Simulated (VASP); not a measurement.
Crystal: BeSiSb2.

```xyz
4
Lattice="2.0570 1.1876 6.7074 -2.0570 1.1876 6.7074 0.0000 -2.3752 6.7074" Properties=species:S:1:pos:R:3 pbc="T T T"
Be    2.0570    1.1876    6.8564
Si    0.0000    0.0000    9.9229
Sb    0.0000    0.0000    7.3758
Sb    0.0000    0.0000   17.7661
```

Base run:

```yaml
Program: VASP 6.6.1
Functional: r2SCAN
Potentials_or_basis: VASP PAW PBE potentials, release 64 (Be, Si, Sb)
Cutoff: 520 eV
k_mesh: 6 × 6 × 6
Occupations: fermi-dirac, width 0.02 eV
Spin: no spin polarisation
```

Its results: band gap on the k mesh zero (band 8 reaches 6.00 eV, above the bottom of band 9 at 5.64 eV); pressure 0.3 GPa; largest force 0.043 eV/Å.

Question: The run is repeated on the same cell with these changes: functional from r2SCAN to PBE; k mesh from 6 × 6 × 6 to 8 × 8 × 8. What comes out?

Answer: Band gap on the k mesh zero (band 8 reaches 6.06 eV, above the bottom of band 9 at 5.56 eV); pressure 1.3 GPa; largest force 0.215 eV/Å.

Several settings changed at once, so the effect can't be laid on one alone.

Caveats: spin-orbit coupling is left out, which moves the levels of the heavy elements; the PAW data sets were made with another functional, which shifts forces and pressure a little (some runs).

Wall times with 4 atoms in the input: PBE single point, 3.9 min; r2SCAN single point, 7.9 min. They ran on one MPI rank of AMD EPYC 7R43 (Zen 3). Launch command: `mpirun -np 1 vasp_std > vasp.out`. This isn't a like-for-like benchmark. The hosts were shared with other jobs.
